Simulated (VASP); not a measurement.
# Al4C in VASP: further runs

Runs on Al4C. Level: PBE. Tasks: single point.

All numbers are computed with VASP 6.6.1; they aren't measurements. Logs are shortened: lines on timing, memory, paths and dates and some standing lists are left out, and cuts for length are marked.

## 1. The cell of the first run

The cell holds a slab with vacuum, 5 atoms: a = 2.857 Å, b = 4.040 Å, c = 19.743 Å, α = 90.00°, β = 90.00°, γ = 90.00°.

## 2. Single point, PBE

Input file INCAR:

```
PREC     = Accurate       # precision mode
ENCUT    = 520            # plane-wave cutoff, eV
EDIFF    = 1E-6           # SCF threshold, eV
ISMEAR   = 0              # smearing method
SIGMA    = 0.1            # smearing width, eV
LREAL    = False          # projectors in reciprocal space
LASPH    = True           # aspherical terms in the spheres
NELM     = 120            # most SCF steps
ALGO     = Normal         # electronic algorithm
ISIF     = 2              # what is computed and relaxed
LWAVE    = False          # write WAVECAR
LCHARG   = True           # write CHGCAR
LDIPOL   = True         
IDIPOL   = 3            
DIPOL    = 0.5 0.5 0.352
GGA      = PE             # functional
LELF     = True           # ELF
LVHAR    = True         
LVACPOTAV= True         
NBANDS   = 16             # bands
GGA_COMPAT= False        
NELMDL   = -8
```

Input file KPOINTS:

```
regular mesh
0
Gamma
  9 7 1
```

Input file POSCAR:

```
Al4C
1.0
    2.8567582919      0.0000000000      0.0000000000
    0.0000000000      4.0400663209      0.0000000000
    0.0000000000      0.0000000000     19.7432786534
Al C
4 1
Direct
    0.5000000000      0.5000000000      0.2026005949
    0.0000000000      0.0000000000      0.2749482111
    0.5000000000      0.5000000000      0.3495466412
    0.0000000000      0.0000000000      0.4175232897
    0.0000000000      0.1000000000      0.5159157406
```

Potentials or basis: VASP PAW PBE potentials, release 64 (Al, C).

Started as:

```console
$ cat potpaw_PBE.64/Al/POTCAR potpaw_PBE.64/C/POTCAR > POTCAR
$ mpirun -np 1 vasp_std > vasp.out
```

OUTCAR:

```text
PREC = Accurate
   ENCUT = 520
   EDIFF = 1E-6
   ISMEAR = 0
   LREAL = False
   LASPH = True
   NELM = 120
   ISIF = 2
   GGA = PE
   NELMDL = -8

 ion  position               nearest neighbor table
   1  0.500  0.500  0.203-   2 2.86   2 2.86   2 2.86   2 2.86   3 2.90
   2  0.000  0.000  0.275-   4 2.81   1 2.86   1 2.86   1 2.86   1 2.86   3 2.88   3 2.88   3 2.88
                             3 2.88
   3  0.500  0.500  0.350-   4 2.81   4 2.81   4 2.81   4 2.81   2 2.88   2 2.88   2 2.88   2 2.88
                             1 2.90
   4  0.000  0.000  0.418-   5 1.98   3 2.81   3 2.81   3 2.81   3 2.81   2 2.81
   5  0.000  0.100  0.516-   4 1.98

  LATTYP: Found a simple orthorhombic cell.
 ALAT       =     2.8567582919
 B/A-ratio  =     1.4142135624
 C/A-ratio  =     6.9110777448

  Lattice vectors:

 A1 = (   2.8567582919,   0.0000000000,   0.0000000000)
 A2 = (   0.0000000000,   4.0400663209,   0.0000000000)
 A3 = (   0.0000000000,   0.0000000000,  19.7432786534)

Analysis of symmetry for initial positions (statically):
=====================================================================
 Subroutine PRICEL returns:
 Original cell was already a primitive cell.

 Routine SETGRP: Setting up the symmetry group for a
 simple orthorhombic supercell.

 Subroutine GETGRP returns: Found  2 space group operations
 (whereof  2 operations were pure point group operations)
 out of a pool of  8 trial point group operations.

The static configuration has the point symmetry C_1h.

Analysis of symmetry for dynamics (positions and initial velocities):
=====================================================================
 Subroutine PRICEL returns:
 Original cell was already a primitive cell.

 Routine SETGRP: Setting up the symmetry group for a
 simple orthorhombic supercell.

 Subroutine GETGRP returns: Found  2 space group operations
 (whereof  2 operations were pure point group operations)
 out of a pool of  8 trial point group operations.

The dynamic configuration has the point symmetry C_1h.

 Subroutine INISYM returns: Found  2 space group operations
 (whereof  2 operations are pure point group operations),
 and found     1 'primitive' translations

----------------------------------------------------------------------------------------

                                     Primitive cell

  volume of cell :     227.8669

  direct lattice vectors                    reciprocal lattice vectors
     2.856758292  0.000000000  0.000000000     0.350047116  0.000000000  0.000000000
     0.000000000  4.040066321  0.000000000     0.000000000  0.247520689  0.000000000
     0.000000000  0.000000000 19.743278653     0.000000000  0.000000000  0.050650149

  length of vectors
     2.856758292  4.040066321 19.743278653     0.350047116  0.247520689  0.050650149

  position of ions in fractional coordinates (direct lattice)
     0.500000000  0.500000000  0.202600595
     0.000000000  0.000000000  0.274948211
     0.500000000  0.500000000  0.349546641
     0.000000000  0.000000000  0.417523290
     0.000000000  0.100000000  0.515915741

  ion indices of the primitive-cell ions
   primitive index   ion index
                 1           1
                 2           2
                 3           3
                 4           4
                 5           5

----------------------------------------------------------------------------------------

 KPOINTS: regular mesh

Automatic generation of k-mesh.
 Grid dimensions read from file:
 generate k-points for:    9    7    1

 Generating k-lattice:

  Cartesian coordinates                     Fractional coordinates (reciprocal lattice)
     0.038894124  0.000000000  0.000000000     0.111111111  0.000000000  0.000000000
     0.000000000  0.035360098  0.000000000     0.000000000  0.142857143  0.000000000
     0.000000000  0.000000000  0.050650149     0.000000000  0.000000000  1.000000000

  Length of vectors
     0.038894124  0.035360098  0.050650149

  Shift w.r.t. Gamma in fractional coordinates (k-lattice)
     0.000000000  0.000000000  0.000000000

 Subroutine IBZKPT returns following result:
 ===========================================

 Found     20 irreducible k-points:

 Following reciprocal coordinates:
            Coordinates               Weight
  0.000000  0.000000  0.000000      1.000000
  0.111111  0.000000  0.000000      2.000000
  0.222222  0.000000  0.000000      2.000000
  0.333333  0.000000  0.000000      2.000000
  0.444444  0.000000  0.000000      2.000000
  0.000000  0.142857  0.000000      2.000000
[... 12 lines left out ...]
  0.333333  0.428571  0.000000      4.000000
  0.444444  0.428571  0.000000      4.000000
   k-points           NKPTS =     20   k-points in BZ     NKDIM =     20   number of bands    NBANDS=     16
   number of dos      NEDOS =    301   number of ions     NIONS =      5
   total plane-waves  NPLWV = 108000
   dimension x,y,z NGX =    24 NGY =   30 NGZ =  150
   dimension x,y,z NGXF=    48 NGYF=   60 NGZF=  300
   ions per type =               4   1
   NGX,Y,Z   is equivalent  to a cutoff of  13.97, 12.34, 12.63 a.u.
   NGXF,Y,Z  is equivalent  to a cutoff of  27.93, 24.69, 25.26 a.u.
 SYSTEM =  unknown system
   PREC   = accura    normal or accurate (medium, high low for compatibility)
   ISTART =      0    job   : 0-new  1-cont  2-samecut
   ICHARG =      2    charge: 1-file 2-atom 10-const
   ISPIN  =      1    spin polarized calculation?
   LNONCOLLINEAR =      F non collinear calculations
   LSORBIT =      F    spin-orbit coupling
   LASPH  =      T    aspherical Exc in radial PAW
   ENCUT  =  520.0 eV  38.22 Ry    6.18 a.u.   5.31  7.51 36.71*2*pi/ulx,y,z
   NELM   =    120;   NELMIN=  2; NELMDL= -8     # of ELM steps
   EDIFF  = 0.1E-05   stopping-criterion for ELM
   LREAL  =      F    real-space projection
   EDIFFG = 0.1E-04   stopping-criterion for IOM
   NSW    =      0    number of steps for IOM
   IBRION =     -1    ionic relax: 0-MD 1-quasi-New 2-CG
   NFREE  =      0    steps in history (QN), initial steepest desc. (CG)
   ISIF   =      2    stress and relaxation
   ISYM   =      2    0-nonsym 1-usesym 2-fastsym
   POTIM  = 0.5000    time-step for ionic-motion
   TEBEG  =    0.0;   TEEND  =   0.0 temperature during run
   PSTRESS=    0.0 pullay stress
   NELECT =      16.0000    total number of electrons
   NUPDOWN=      -1.0000    fix difference up-down
   EMIN   =  10.00;   EMAX   =-10.00  energy-range for DOS
   EFERMI =   0.00;   METHOD = LEGACY
   ISMEAR =     0;   SIGMA  =   0.10  broadening in eV -4-tet -1-fermi 0-gaus
   EFERMI_NEDOS =   21; number of points for ismear=-14 and -15
   IALGO  =     38    algorithm
   IMIX   =      4    mixing-type and parameters
     AMIX     =   0.40;   BMIX     =  1.00
     AMIX_MAG =   1.60;   BMIX_MAG =  1.00
  volume/ion in A,a.u.               =      45.57       307.54
  Fermi-wavevector in a.u.,A,eV,Ry     =   0.675390  1.276301  6.206314  0.456151
  Thomas-Fermi vector in A             =   1.752391
   LORBIT       =      0    0 simple, 1 ext, 2 COOP (PROOUT), +10 PAW based schemes
   GGA     = PE    functional components
   LHFCALC =     F    Hartree Fock is set to
   AEXX    =    0.0000 exact exchange contribution
   IVDW    =     0    specifies the selected vdW correction
   LEPSILON=     F    determine dielectric tensor
   LRPA    =     F    only Hartree local field effects (RPA)
 non-spin polarized calculation
 Gauss-broadening in eV      SIGMA  =   0.10
  energy-cutoff  :      520.00
  volume of cell :      227.87
 maximum number of plane-waves:      6163
 NGX is ok and might be reduce to    24
   NGX = 11   NGY = 15   NGZ = 73

 number of electron      16.0000000 magnetization

 dipolmoment           0.000000      0.000000      0.197824 electrons x Angstroem

 Free energy of the ion-electron system (eV)
  ---------------------------------------------------
  ext. energy  EPLUGINS =         0.00000000
  ---------------------------------------------------
  free energy    TOTEN  =       -17.45044459 eV

  energy without entropy =      -17.43356208  energy(sigma->0) =      -17.44200333

 E-fermi :  -1.1803     XC(G=0):  -4.5426

 val. band max:       -1.2248989440   @ k =   0.2222   0.4286   0.0000
 cond. band min:      -1.1336062572   @ k =   0.2222   0.2857   0.0000
 fundamental gap:      0.0912926867
 Fermi energy:        -1.1803059480

 k-point     1 :       0.0000    0.0000    0.0000
  band No.  band energies     occupation
      1     -11.6057      2.00000
      2     -10.7604      2.00000
      3      -8.5431      2.00000
      4      -5.1274      2.00000
      5      -3.2415      2.00000
      6      -2.6167      2.00000
[... 8 lines left out ...]
     15       3.7664      0.00000
     16       4.5539      0.00000

 k-point     2 :       0.1111    0.0000    0.0000
  band No.  band energies     occupation
      1     -11.4084      2.00000
      2     -10.5932      2.00000
      3      -8.3368      2.00000
      4      -4.9254      2.00000
      5      -3.0383      2.00000
      6      -2.4625      2.00000
[... 8 lines left out ...]
     15       3.1705      0.00000
     16       4.2276      0.00000

 k-point     3 :       0.2222    0.0000    0.0000
  band No.  band energies     occupation
      1     -10.8544      2.00000
      2     -10.0859      2.00000
      3      -7.7209      2.00000
      4      -4.3333      2.00000
      5      -2.4308      2.00000
      6      -2.0575      2.00000
[... 8 lines left out ...]
     15       3.3596      0.00000
     16       3.7822      0.00000

 k-point     4 :       0.3333    0.0000    0.0000
  band No.  band energies     occupation
      1     -10.1230      2.00000
      2      -9.1767      2.00000
      3      -6.7079      2.00000
      4      -3.6336      2.00000
      5      -3.4565      2.00000
      6      -2.0992      2.00000
[... 8 lines left out ...]
     15       3.1121      0.00000
     16       4.2003      0.00000

 k-point     5 :       0.4444    0.0000    0.0000
  band No.  band energies     occupation
      1      -9.5821      2.00000
      2      -7.7692      2.00000
      3      -5.9116      2.00000
      4      -5.3141      2.00000
      5      -3.7854      2.00000
      6      -2.4801      2.00000
[... 8 lines left out ...]
     15       2.5659      0.00000
     16       3.4064      0.00000

 k-point     6 :       0.0000    0.1429    0.0000
  band No.  band energies     occupation
      1     -11.4687      2.00000
      2     -10.6678      2.00000
      3      -8.3892      2.00000
      4      -5.0461      2.00000
      5      -4.8538      2.00000
      6      -2.6295      2.00000
[... 8 lines left out ...]
     15       3.8870      0.00000
     16       5.0555      0.00000
[... 191 lines left out ...]
 k-point    17 :       0.1111    0.4286    0.0000
  band No.  band energies     occupation
      1     -10.7758      2.00000
      2      -9.3814      2.00000
      3      -8.1925      2.00000
      4      -6.8837      2.00000
      5      -5.6994      2.00000
      6      -3.6159      2.00000
[... 8 lines left out ...]
     15       4.7899      0.00000
     16       5.5832      0.00000

 k-point    18 :       0.2222    0.4286    0.0000
  band No.  band energies     occupation
      1     -10.3817      2.00000
      2      -8.7450      2.00000
      3      -7.5512      2.00000
      4      -6.2458      2.00000
      5      -5.0802      2.00000
      6      -3.0351      2.00000
[... 8 lines left out ...]
     15       3.5201      0.00000
     16       4.6068      0.00000

 k-point    19 :       0.3333    0.4286    0.0000
  band No.  band energies     occupation
      1      -9.8476      2.00000
      2      -7.6857      2.00000
      3      -6.4909      2.00000
      4      -5.2054      2.00000
      5      -4.0897      2.00000
      6      -2.3175      2.00000
[... 8 lines left out ...]
     15       2.7187      0.00000
     16       4.0715      0.00000

 k-point    20 :       0.4444    0.4286    0.0000
  band No.  band energies     occupation
      1      -9.4195      2.00000
      2      -6.2151      2.00000
      3      -5.0571      2.00000
      4      -4.3409      2.00000
      5      -3.8433      2.00000
      6      -3.2145      2.00000
[... 8 lines left out ...]
     15       1.9707      0.00000
     16       3.7325      0.00000

------------------------ aborting loop because EDIFF is reached ----------------------------------------

  FORCE on cell =-STRESS in cart. coord.  units (eV):
  Direction    XX          YY          ZZ          XY          YZ          ZX
  --------------------------------------------------------------------------------------
  -------------------------------------------------------------------------------------
  Total       -4.9583355     -0.2345352     -0.6643061      0.0000000     -0.1347728      0.0000000
  in kB      -34.8630379     -1.6490632     -4.6708678      0.0000000     -0.9476139      0.0000000
  external PRESSURE =     -13.7276563 kB  Pullay stress =       0.0000000 kB

 VOLUME and BASIS-vectors are now :
 -----------------------------------------------------------------------------
  energy-cutoff  :      520.00
  volume of cell :      227.87
      direct lattice vectors                 reciprocal lattice vectors
     2.856758292  0.000000000  0.000000000     0.350047116  0.000000000  0.000000000
     0.000000000  4.040066321  0.000000000     0.000000000  0.247520689  0.000000000
     0.000000000  0.000000000 19.743278653     0.000000000  0.000000000  0.050650149

 POSITION                                       TOTAL-FORCE (eV/Angst)
 -----------------------------------------------------------------------------------
      1.42838      2.02003      4.00000         0.000000      0.052515      0.359108
      0.00000      0.00000      5.42838         0.000000     -0.005124     -0.224300
      1.42838      2.02003      6.90120         0.000000      0.059115     -0.153312
      0.00000      0.00000      8.24328         0.000000     -0.185273      0.010936
      0.00000      0.40401     10.18587         0.000000      0.078767      0.007569
 -----------------------------------------------------------------------------------
    total drift:                               -0.000000     -0.000005     -0.000154

  FREE ENERGIE OF THE ION-ELECTRON SYSTEM (eV)
  ---------------------------------------------------
  free  energy   TOTEN  =       -17.4504445886 eV

  energy  without entropy=      -17.4335620798  energy(sigma->0) =      -17.44200333

 vacuum level on the upper side and lower side of the slab         5.908         2.806
```

Run time: 4.2 min. Hardware: 1 thread of Intel Xeon 8259CL, shared host; peak memory 0.35 GiB.

What came out:

```yaml
Free_energy: -17.4504 eV
Largest_force: 0.363 eV/Å
Band_gap_on_the_k_mesh: zero (bands 8 and 9 overlap by 0.78 eV)
```

Forces in eV/Å, atoms in the order of the input:
```
Al   0.000  0.053  0.359
Al   0.000 -0.005 -0.224
Al   0.000  0.059 -0.153
Al   0.000 -0.185  0.011
C    0.000  0.079  0.008
```

## 3. Single point, PBE

Input file INCAR:

```
SYSTEM = Al4C
PREC = Accurate ; ENCUT = 520
EDIFF = 1E-6 ; ISMEAR = 0
SIGMA = 0.1 ; LREAL = .FALSE.
LASPH = .TRUE. ; NELM = 120
ALGO = Normal ; ISIF = 2
LWAVE = .FALSE. ; LCHARG = .FALSE.
LDIPOL = .TRUE. ; IDIPOL = 3
DIPOL = 0.5 0.5 0.352 ; GGA = PE
NBANDS = 16 ; GGA_COMPAT = .FALSE.
NELMDL = -8
```

Input file KPOINTS:

```
Automatic mesh
0
G
  9 7 1
  0 0 0
```

Changes to POSCAR since step 2:

```diff
@@ -12,2 +12,2 @@
     0.0000000000      0.0000000000      0.4175232897
-    0.0000000000      0.1000000000      0.5159157406
+    0.1666666667      0.0000000000      0.5142992763
```

Potentials or basis: VASP PAW PBE potentials, release 64 (Al, C).

Started as:

```console
$ cat potpaw_PBE.64/Al/POTCAR potpaw_PBE.64/C/POTCAR > POTCAR
$ mpirun -np 1 vasp_std > vasp.out
```

Wall time 4.1 min (1 thread of Intel Xeon 8259CL, shared host); peak memory 0.34 GiB.

It converged, with:

```yaml
Free_energy: -17.5549 eV
Largest_force: 0.531 eV/Å
Band_gap_on_the_k_mesh: zero (bands 8 and 9 overlap by 0.85 eV)
```

Forces on the atoms (eV/Å):
```
Al   0.019  0.000  0.361
Al  -0.018  0.000 -0.204
Al  -0.024  0.000 -0.163
Al  -0.508  0.000 -0.002
C    0.531  0.000  0.008
```

Levels at points of the mesh, in eV from the Fermi level:
```csv
k point,band 6,band 7,band 8,band 9,band 10,band 11
"(0.00, 0.00, 0.00)",-1.42,-0.46,-0.32,0.59,0.89,2.33
```

## 4. Single point, PBE

Input file INCAR:

```
PREC = Accurate
ENCUT = 520
EDIFF = 1E-6
ISMEAR = 0
SIGMA = 0.1
LREAL = F
LASPH = T
NELM = 120
ALGO = Normal
ISIF = 2
LWAVE = F
LCHARG = T
LDIPOL = T
IDIPOL = 3
DIPOL = 0.5 0.5 0.347
GGA = PE
LELF = T
LVHAR = T
LVACPOTAV = T
NBANDS = 16
GGA_COMPAT = F
NELMDL = -8
```

Input file KPOINTS:

```
Automatic mesh
0
Gamma
  9 7 1
```

Changes to POSCAR since step 3:

```diff
@@ -12,2 +12,2 @@
     0.0000000000      0.0000000000      0.4175232897
-    0.1666666667      0.0000000000      0.5142992763
+    0.0000000000      0.3000000000      0.4908155810
```

Started as:

```console
$ cat potpaw_PBE.64/Al/POTCAR potpaw_PBE.64/C/POTCAR > POTCAR
$ mpirun -np 1 vasp_std > vasp.out
```

Run time: 4.1 min. Hardware: 1 thread of Intel Xeon 8259CL, shared host; peak memory 0.35 GiB.

The run converged. Its results:

```
Free energy            : -17.8350 eV
Largest force          : 1.713 eV/Å
Band gap on the k mesh : zero (bands 8 and 9 overlap by 0.97 eV)
```

Forces in eV/Å, atoms in the order of the input:
```
Al   0.000  0.011  0.243
Al   0.000 -0.057 -0.183
Al   0.000  0.151  0.339
Al   0.000 -1.664 -0.407
C    0.000  1.560  0.009
```

Levels at points of the mesh, in eV from the Fermi level:
```csv
k point,band 6,band 7,band 8,band 9,band 10,band 11
"(0.00, 0.00, 0.00)",-1.33,-0.79,-0.24,0.01,1.46,2.44
```

## 5. Single point, PBE

Input file INCAR:

```
PREC     = Accurate       # precision mode
ENCUT    = 520            # plane-wave cutoff, eV
EDIFF    = 1E-6           # SCF threshold, eV
ISMEAR   = 0              # smearing method
SIGMA    = 0.1            # smearing width, eV
LREAL    = False          # projectors in reciprocal space
LASPH    = True           # aspherical terms in the spheres
NELM     = 120            # most SCF steps
ALGO     = Normal         # electronic algorithm
ISIF     = 2              # what is computed and relaxed
LWAVE    = False          # write WAVECAR
LCHARG   = False          # write CHGCAR
LDIPOL   = True         
IDIPOL   = 3            
DIPOL    = 0.5 0.5 0.339
GGA      = PE             # functional
NBANDS   = 16             # bands
GGA_COMPAT= False        
NELMDL   = -8
```

KPOINTS is that of step 4.

Changes to POSCAR since step 4:

```diff
@@ -12,2 +12,2 @@
     0.0000000000      0.0000000000      0.4175232897
-    0.0000000000      0.3000000000      0.4908155810
+    0.5000000000      0.2000000000      0.4528285335
```

Started as:

```console
$ cat potpaw_PBE.64/Al/POTCAR potpaw_PBE.64/C/POTCAR > POTCAR
$ mpirun -np 1 vasp_std > vasp.out
```

It took 4.1 min on 1 thread of Intel Xeon 8259CL, shared host; peak memory 0.34 GiB.

The run converged. Its results:

```yaml
Free_energy: -19.3775 eV
Largest_force: 2.947 eV/Å
Band_gap_on_the_k_mesh: zero (bands 8 and 9 overlap by 1.33 eV)
```

Forces in eV/Å, atoms in the order of the input:
```
Al   0.000 -0.012  0.365
Al   0.000 -0.203 -0.347
Al   0.000 -0.550  0.814
Al   0.000 -2.182 -0.835
C    0.000  2.947  0.004
```

Levels at points of the mesh, in eV from the Fermi level:
```tsv
k point	band 5	band 6	band 7	band 8	band 9	band 10	band 11	band 12
(0.00, 0.00, 0.00)	-2.64	-1.78	-0.81	0.05	0.21	0.50	2.35	3.04
```

## 6. The runs side by side

| cell | gap on the mesh (eV) | largest force (eV/Å) |
| --- | --- | --- |
| as given, atomic positions A | none | 0.36 |
| as given, atomic positions B | none | 0.53 |
| as given, atomic positions C | none | 1.71 |
| as given, atomic positions D | none | 2.95 |

Alike in all rows: task single point; level PBE; potentials or basis VASP PAW PBE potentials, release 64 (Al, C); no spin polarisation; k mesh 9 × 7 × 1; cutoff (eV) 520; smearing gaussian 0.1 eV.

Absolute energies hang on the potentials; compare differences alone.
